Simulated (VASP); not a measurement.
# Nd3Si2I (P6/mmm) in VASP: further runs

Runs on Nd3Si2I. Level: PBE. Tasks: single point.

Program: VASP 6.6.1. These are calculated values, not measurements. Logs are shortened: lines on timing, memory, paths and dates and some standing lists are left out, and cuts for length are marked.

## 1. The cell of the first run

The structure is hexagonal, space group P6/mmm (No. 191). The conventional cell has a = 4.897 Å, b = 4.897 Å, c = 12.187 Å, α = 90.00°, β = 90.00°, γ = 120.00°. Within 4.2 Å of Nd (site symmetry 6mm) lie 1 Nd at 3.03 Å and 1 I at 3.07 Å and 6 Si at 4.14 Å. Within 3.7 Å of Nd (site symmetry 6/mmm) lie 6 Si at 2.83 Å and 2 Nd at 3.03 Å. Si (site symmetry -6m2) has 3 Si at 2.83 Å and 3 Nd at 2.83 Å within 3.7 Å. I (site symmetry 6/mmm) has 2 Nd at 3.07 Å within 4.0 Å.

The cell was built from a structure type or drawn by symmetry, and may not be a known phase.

## 2. Single point, PBE

The input, INCAR:

```
ALGO = Normal
EDIFF = 1E-6
ENCUT = 500
GGA = PE
GGA_COMPAT = F
ISIF = 2
ISMEAR = 0
LASPH = T
LCHARG = T
LELF = T
LMAXMIX = 6
LREAL = F
LVHAR = T
LWAVE = F
NBANDS = 33
NELM = 200
PREC = Accurate
SIGMA = 0.15
```

The input, KPOINTS:

```
k-points
0
Gamma
  3 3 1
```

The input, POSCAR:

```
Nd3Si2I
1.0
    4.8972388993      0.0000000000      0.0000000000
   -2.4486194497      4.2411332952      0.0000000000
    0.0000000000      0.0000000000     12.1871521552
Nd Si I
3 2 1
Direct
    0.0000000000      0.0000000000      0.7484858574
    0.0000000000      0.0000000000      0.2515141426
    0.0000000000      0.0000000000      0.5000000000
    0.3333333333      0.6666666667      0.5000000000
    0.6666666667      0.3333333333      0.5000000000
    0.0000000000      0.0000000000      0.0000000000
```

Potentials or basis: VASP PAW PBE potentials, release 64 (Nd_3, Si, I), 4f in core.

The run is started by

```console
> cat potpaw_PBE.64/Nd_3/POTCAR potpaw_PBE.64/Si/POTCAR potpaw_PBE.64/I/POTCAR > POTCAR
> mpirun -np 1 vasp_std > vasp.out
```

OUTCAR:

```text
EDIFF = 1E-6
   ENCUT = 500
   GGA = PE
   ISIF = 2
   ISMEAR = 0
   LASPH = T
   LREAL = F
   NELM = 200
   PREC = Accurate

 ion  position               nearest neighbor table
   1  0.000  0.000  0.748-   3 3.03   6 3.07
   2  0.000  0.000  0.252-   3 3.03   6 3.07
   3  0.000  0.000  0.500-   4 2.83   5 2.83   5 2.83   4 2.83   5 2.83   4 2.83   1 3.03   2 3.03

   4  0.333  0.667  0.500-   5 2.83   5 2.83   3 2.83   3 2.83   3 2.83   5 2.83
   5  0.667  0.333  0.500-   4 2.83   4 2.83   3 2.83   3 2.83   3 2.83   4 2.83
   6  0.000  0.000  0.000-   1 3.07   2 3.07

  LATTYP: Found a hexagonal cell.
 ALAT       =     4.8972388993
 C/A-ratio  =     2.4885761969

  Lattice vectors:

 A1 = (   4.8972388993,   0.0000000000,   0.0000000000)
 A2 = (  -2.4486194497,   4.2411332952,   0.0000000000)
 A3 = (   0.0000000000,   0.0000000000,  12.1871521552)

Analysis of symmetry for initial positions (statically):
=====================================================================
 Subroutine PRICEL returns:
 Original cell was already a primitive cell.

 Routine SETGRP: Setting up the symmetry group for a
 hexagonal supercell.

 Subroutine GETGRP returns: Found 24 space group operations
 (whereof 24 operations were pure point group operations)
 out of a pool of 24 trial point group operations.

The static configuration has the point symmetry D_6h.

Analysis of symmetry for dynamics (positions and initial velocities):
=====================================================================
 Subroutine PRICEL returns:
 Original cell was already a primitive cell.

 Routine SETGRP: Setting up the symmetry group for a
 hexagonal supercell.

 Subroutine GETGRP returns: Found 24 space group operations
 (whereof 24 operations were pure point group operations)
 out of a pool of 24 trial point group operations.

The dynamic configuration has the point symmetry D_6h.

 Subroutine INISYM returns: Found 24 space group operations
 (whereof 24 operations are pure point group operations),
 and found     1 'primitive' translations

----------------------------------------------------------------------------------------

                                     Primitive cell

  volume of cell :     253.1252

  direct lattice vectors                    reciprocal lattice vectors
     4.897238899  0.000000000  0.000000000     0.204196695  0.117893017  0.000000000
    -2.448619450  4.241133295  0.000000000     0.000000000  0.235786034  0.000000000
     0.000000000  0.000000000 12.187152155     0.000000000  0.000000000  0.082053624

  length of vectors
     4.897238899  4.897238899 12.187152155     0.235786034  0.235786034  0.082053624

  position of ions in fractional coordinates (direct lattice)
     0.000000000  0.000000000  0.748485857
     0.000000000  0.000000000  0.251514143
     0.000000000  0.000000000  0.500000000
     0.333333333  0.666666667  0.500000000
     0.666666667  0.333333333  0.500000000
     0.000000000  0.000000000  0.000000000

  ion indices of the primitive-cell ions
   primitive index   ion index
                 1           1
                 2           2
                 3           3
                 4           4
                 5           5
                 6           6

----------------------------------------------------------------------------------------

 KPOINTS: k-points

Automatic generation of k-mesh.
 Grid dimensions read from file:
 generate k-points for:    3    3    1

 Generating k-lattice:

  Cartesian coordinates                     Fractional coordinates (reciprocal lattice)
     0.068065565  0.039297672  0.000000000     0.333333333  0.000000000  0.000000000
     0.000000000  0.078595345  0.000000000     0.000000000  0.333333333  0.000000000
     0.000000000  0.000000000  0.082053624     0.000000000  0.000000000  1.000000000

  Length of vectors
     0.078595345  0.078595345  0.082053624

  Shift w.r.t. Gamma in fractional coordinates (k-lattice)
     0.000000000  0.000000000  0.000000000

 Subroutine IBZKPT returns following result:
 ===========================================

 Found      3 irreducible k-points:

 Following reciprocal coordinates:
            Coordinates               Weight
  0.000000  0.000000  0.000000      1.000000
  0.333333  0.000000  0.000000      6.000000
  0.333333  0.333333  0.000000      2.000000
   k-points           NKPTS =      3   k-points in BZ     NKDIM =      3   number of bands    NBANDS=     33
   number of dos      NEDOS =    301   number of ions     NIONS =      6
   total plane-waves  NPLWV = 116640
   dimension x,y,z NGX =    36 NGY =   36 NGZ =   90
   dimension x,y,z NGXF=    72 NGYF=   72 NGZF=  180
   ions per type =               3   2   1
   NGX,Y,Z   is equivalent  to a cutoff of  12.22, 12.22, 12.28 a.u.
   NGXF,Y,Z  is equivalent  to a cutoff of  24.44, 24.44, 24.55 a.u.
 SYSTEM =  unknown system
   PREC   = accura    normal or accurate (medium, high low for compatibility)
   ISTART =      0    job   : 0-new  1-cont  2-samecut
   ICHARG =      2    charge: 1-file 2-atom 10-const
   ISPIN  =      1    spin polarized calculation?
   LNONCOLLINEAR =      F non collinear calculations
   LSORBIT =      F    spin-orbit coupling
   LASPH  =      T    aspherical Exc in radial PAW
   ENCUT  =  500.0 eV  36.75 Ry    6.06 a.u.   8.93  8.93 22.22*2*pi/ulx,y,z
   NELM   =    200;   NELMIN=  2; NELMDL= -5     # of ELM steps
   EDIFF  = 0.1E-05   stopping-criterion for ELM
   LREAL  =      F    real-space projection
   EDIFFG = 0.1E-04   stopping-criterion for IOM
   NSW    =      0    number of steps for IOM
   IBRION =     -1    ionic relax: 0-MD 1-quasi-New 2-CG
   NFREE  =      0    steps in history (QN), initial steepest desc. (CG)
   ISIF   =      2    stress and relaxation
   ISYM   =      2    0-nonsym 1-usesym 2-fastsym
   POTIM  = 0.5000    time-step for ionic-motion
   TEBEG  =    0.0;   TEEND  =   0.0 temperature during run
   PSTRESS=    0.0 pullay stress
   NELECT =      48.0000    total number of electrons
   NUPDOWN=      -1.0000    fix difference up-down
   EMIN   =  10.00;   EMAX   =-10.00  energy-range for DOS
   EFERMI =   0.00;   METHOD = LEGACY
   ISMEAR =     0;   SIGMA  =   0.15  broadening in eV -4-tet -1-fermi 0-gaus
   EFERMI_NEDOS =   21; number of points for ismear=-14 and -15
   IALGO  =     38    algorithm
   IMIX   =      4    mixing-type and parameters
     AMIX     =   0.40;   BMIX     =  1.00
     AMIX_MAG =   1.60;   BMIX_MAG =  1.00
  volume/ion in A,a.u.               =      42.19       284.70
  Fermi-wavevector in a.u.,A,eV,Ry     =   0.940539  1.777361 12.035896  0.884613
  Thomas-Fermi vector in A             =   2.067961
   LORBIT       =      0    0 simple, 1 ext, 2 COOP (PROOUT), +10 PAW based schemes
   GGA     = PE    functional components
   LHFCALC =     F    Hartree Fock is set to
   AEXX    =    0.0000 exact exchange contribution
   IVDW    =     0    specifies the selected vdW correction
   LEPSILON=     F    determine dielectric tensor
   LRPA    =     F    only Hartree local field effects (RPA)
 non-spin polarized calculation
 Gauss-broadening in eV      SIGMA  =   0.15
  energy-cutoff  :      500.00
  volume of cell :      253.13
 maximum number of plane-waves:      6447
 NGX is ok and might be reduce to    36
   NGX = 17   NGY = 17   NGZ = 45

 number of electron      48.0000001 magnetization

 Free energy of the ion-electron system (eV)
  ---------------------------------------------------
  ext. energy  EPLUGINS =         0.00000000
  ---------------------------------------------------
  free energy    TOTEN  =       -23.40663911 eV

  energy without entropy =      -23.27071036  energy(sigma->0) =      -23.33867473

 E-fermi :   2.5447     XC(G=0):  -7.8488

 val. band max:        2.5306094139   @ k =   0.3333   0.0000   0.0000
 cond. band min:       2.6022418163   @ k =   0.3333   0.3333   0.0000
 fundamental gap:      0.0716324023
 Fermi energy:         2.5446778023

 k-point     1 :       0.0000    0.0000    0.0000
  band No.  band energies     occupation
      1     -36.7286      2.00000
      2     -36.7243      2.00000
      3     -34.4699      2.00000
      4     -18.0214      2.00000
      5     -17.8365      2.00000
      6     -17.8365      2.00000
[... 25 lines left out ...]
     32       3.9769      0.00000
     33       4.6596      0.00000

 k-point     2 :       0.3333    0.0000    0.0000
  band No.  band energies     occupation
      1     -36.7276      2.00000
      2     -36.7234      2.00000
      3     -34.4670      2.00000
      4     -18.0167      2.00000
      5     -17.8639      2.00000
      6     -17.8568      2.00000
[... 25 lines left out ...]
     32       4.1230      0.00000
     33       4.2648      0.00000

 k-point     3 :       0.3333    0.3333    0.0000
  band No.  band energies     occupation
      1     -36.7272      2.00000
      2     -36.7229      2.00000
      3     -34.4655      2.00000
      4     -18.0143      2.00000
      5     -17.8623      2.00000
      6     -17.8623      2.00000
[... 25 lines left out ...]
     32       4.5574      0.00000
     33       4.5586      0.00000

------------------------ aborting loop because EDIFF is reached ----------------------------------------

  FORCE on cell =-STRESS in cart. coord.  units (eV):
  Direction    XX          YY          ZZ          XY          YZ          ZX
  --------------------------------------------------------------------------------------
  -------------------------------------------------------------------------------------
  Total        0.2942670      0.2942670      1.0477548     -0.0000000     -0.0000000      0.0000000
  in kB        1.8625878      1.8625878      6.6318513     -0.0000000     -0.0000000      0.0000000
  external PRESSURE =       3.4523423 kB  Pullay stress =       0.0000000 kB

 VOLUME and BASIS-vectors are now :
 -----------------------------------------------------------------------------
  energy-cutoff  :      500.00
  volume of cell :      253.13
      direct lattice vectors                 reciprocal lattice vectors
     4.897238899  0.000000000  0.000000000     0.204196695  0.117893017  0.000000000
    -2.448619450  4.241133295  0.000000000     0.000000000  0.235786034  0.000000000
     0.000000000  0.000000000 12.187152155     0.000000000  0.000000000  0.082053624

 POSITION                                       TOTAL-FORCE (eV/Angst)
 -----------------------------------------------------------------------------------
      0.00000      0.00000      9.12191         0.000000      0.000000      0.027550
      0.00000      0.00000      3.06524         0.000000     -0.000000     -0.027550
      0.00000      0.00000      6.09358         0.000000      0.000000     -0.000000
     -0.00000      2.82742      6.09358        -0.000000     -0.000000     -0.000000
      2.44862      1.41371      6.09358         0.000000      0.000000     -0.000000
      0.00000      0.00000      0.00000         0.000000      0.000000     -0.000000
 -----------------------------------------------------------------------------------
    total drift:                               -0.000000     -0.000000     -0.000000

  FREE ENERGIE OF THE ION-ELECTRON SYSTEM (eV)
  ---------------------------------------------------
  free  energy   TOTEN  =       -23.4066391122 eV

  energy  without entropy=      -23.2707103566  energy(sigma->0) =      -23.33867473
```

It took 36 s on 1 thread of AMD EPYC 7R13 (Zen 3), shared host; peak memory 0.3 GiB.

What came out:

| Quantity | Value |
| --- | --- |
| Free energy | -23.4066 eV |
| Pressure | 0.3 GPa |
| Largest force | 0.028 eV/Å |
| Band gap on the k mesh | zero (bands 24 and 25 overlap by 0.07 eV) |

Forces in eV/Å, atoms in the order of the input:
```
Nd   0.000  0.000  0.028
Nd   0.000  0.000 -0.028
Nd   0.000  0.000  0.000
Si   0.000  0.000  0.000
Si   0.000  0.000  0.000
I    0.000  0.000  0.000
```

Caveat: the k points lie up to 0.52 Å⁻¹ apart; spin-orbit coupling is left out, which moves the levels of the heavy elements; the 4f electrons are frozen in the core, so they carry no moment and show no levels; the run has no spin polarisation. Spin polarisation is off, so any magnetic state and its effect on volume and gap are missing.

## 3. Single point, PBE

This run uses another cell than the first one, of 33.72 Å³/atom.

The input, INCAR:

```
PREC = Accurate
ENCUT = 500
EDIFF = 1E-6
ISMEAR = 0
SIGMA = 0.15
LREAL = F
LASPH = T
NELM = 200
ALGO = Normal
ISIF = 2
LWAVE = F
LCHARG = F
GGA = PE
NBANDS = 33
GGA_COMPAT = F
LMAXMIX = 6
```

The input, KPOINTS:

```
regular mesh
0
Gamma
  2 2 3
```

The input, POSCAR:

```
Nd3Si2I
1.0
    7.6961463196      0.0000000000      0.0000000000
   -3.8480731598      6.6650582240      0.0000000000
    0.0000000000      0.0000000000      3.9442796004
Nd Si I
3 2 1
Direct
    0.5000000000      0.0000000000      0.5000000000
    0.0000000000      0.5000000000      0.5000000000
    0.5000000000      0.5000000000      0.5000000000
    0.6666666667      0.3333333333      0.0000000000
    0.3333333333      0.6666666667      0.0000000000
    0.0000000000      0.0000000000      0.0000000000
```

Potentials or basis: VASP PAW PBE potentials, release 64 (Nd_3, Si, I), 4f in core.

The run is started by

```console
> cat potpaw_PBE.64/Nd_3/POTCAR potpaw_PBE.64/Si/POTCAR potpaw_PBE.64/I/POTCAR > POTCAR
> mpirun -np 1 vasp_std > vasp.out
```

Run time: 34 s. Hardware: 1 thread of AMD EPYC 7R13 (Zen 3), shared host; peak memory 0.26 GiB.

Results (log left out):

```yaml
Free_energy: -28.7872 eV
Pressure: 0.6 GPa
Band_gap_on_the_k_mesh: zero (filled and empty bands overlap)
```

Stress tensor (GPa, compression positive):
```
0.72 0.00 0.00
0.00 0.72 0.00
0.00 0.00 0.23
```

Levels at points of the mesh, in eV from the Fermi level:
```tsv
k point	band 20	band 21	band 22	band 23	band 24	band 25	band 26	band 27	band 28	band 29
(0.00, 0.00, 0.00)	-1.27	-1.15	-0.77	0.04	0.04	0.06	0.68	0.68	1.72	1.96
(0.50, 0.00, 0.00)	-1.19	-1.16	-0.72	-0.58	-0.27	0.04	0.72	1.20	1.25	1.89
```

Caveat: the k points lie up to 0.53 Å⁻¹ apart; spin-orbit coupling is left out, which moves the levels of the heavy elements; the 4f electrons are frozen in the core, so they carry no moment and show no levels; the run has no spin polarisation. Spin polarisation is off, so any magnetic state and its effect on volume and gap are missing.

## 4. Single point, PBE

This run uses another cell than the first one, of 50.84 Å³/atom.

The input, INCAR:

```
SYSTEM = Nd3Si2I
ALGO = Normal
EDIFF = 1E-6
ENCUT = 500
GGA = PE
GGA_COMPAT = .FALSE.
ISIF = 2
ISMEAR = 0
LASPH = .TRUE.
LCHARG = .FALSE.
LMAXMIX = 6
LREAL = .FALSE.
LWAVE = .FALSE.
NBANDS = 33
NELM = 200
PREC = Accurate
SIGMA = 0.15
```

The input, KPOINTS:

```
k-points
0
G
  3 3 2
  0 0 0
```

The input, POSCAR:

```
Nd3Si2I
1.0
    5.7428132879     -0.0000000036      0.0000000000
   -2.8714066408      4.9734221983      0.0000000000
    0.0000000000      0.0000000000     10.6809750801
Nd Si I
3 2 1
Direct
    0.3333333333      0.6666666667      0.0000000000
    0.6666666667      0.3333333333      0.0000000000
    0.0000000000      0.0000000000      0.0000000000
    0.0000000000      0.0000000000      0.7527645070
    0.0000000000      0.0000000000      0.2472354930
    0.0000000000      0.0000000000      0.5000000000
```

The run is started by

```console
> cat potpaw_PBE.64/Nd_3/POTCAR potpaw_PBE.64/Si/POTCAR potpaw_PBE.64/I/POTCAR > POTCAR
> mpirun -np 1 vasp_std > vasp.out
```

Wall time 49 s (1 thread of Intel Xeon 6975P-C (Granite Rapids), shared host); peak memory 0.38 GiB.

It converged, with:

```
Free energy            : -21.4454 eV
Pressure               : 0.6 GPa
Largest force          : 0.030 eV/Å
Band gap on the k mesh : zero (bands 24 and 25 overlap by 0.86 eV)
```

Forces on the atoms (eV/Å):
```
Nd   0.000  0.000  0.000
Nd   0.000  0.000  0.000
Nd   0.000  0.000  0.000
Si   0.000  0.000 -0.030
Si   0.000  0.000  0.030
I    0.000  0.000  0.000
```

Stress tensor (GPa, compression positive):
```
0.80 0.00 0.00
0.00 0.80 0.00
0.00 0.00 0.14
```

Levels at points of the mesh, in eV from the Fermi level:
| k point | band 21 | band 22 | band 23 | band 24 | band 25 | band 26 | band 27 | band 28 |
| --- | --- | --- | --- | --- | --- | --- | --- | --- |
| (0.00, 0.00, 0.00) | -0.83 | -0.31 | 0.40 | 0.40 | 0.42 | 0.42 | 0.98 | 1.29 |
| (0.00, 0.00, 0.50) | -0.61 | 0.09 | 0.09 | 0.42 | 0.42 | 1.00 | 1.18 | 1.29 |

Caveat: the k points lie up to 0.42 Å⁻¹ apart, too coarse for converged energies and pressures of a metal; spin-orbit coupling is left out, which moves the levels of the heavy elements; the 4f electrons are frozen in the core, so they carry no moment and show no levels; the run has no spin polarisation.

## 5. Overview

```csv
cell,k mesh,gap on the mesh (eV),pressure (GPa),largest force (eV/Å)
"a = 4.897, b = 4.897, c = 12.187 Å, angles 90.0, 90.0, 120.0°, 6 atoms, atomic positions A",3 × 3 × 1,none,0.3,0.03
"a = 7.696, b = 7.696, c = 3.944 Å, angles 90.0, 90.0, 120.0°, 6 atoms, atomic positions B",2 × 2 × 3,none,0.6,-
"a = 5.743, b = 5.743, c = 10.681 Å, angles 90.0, 90.0, 120.0°, 6 atoms, atomic positions C",3 × 3 × 2,none,0.6,0.03
```

Alike in all rows: task single point; level PBE; potentials or basis VASP PAW PBE potentials, release 64 (Nd_3, Si, I), 4f in core; no spin polarisation; cutoff (eV) 500; smearing gaussian 0.15 eV.

Caveats: all runs use coarse meshes; spin-orbit coupling is left out, which moves the levels of the heavy elements; the 4f electrons are frozen in the core, so they carry no moment and show no levels; the run has no spin polarisation.

Absolute energies hang on the potentials; compare differences alone.
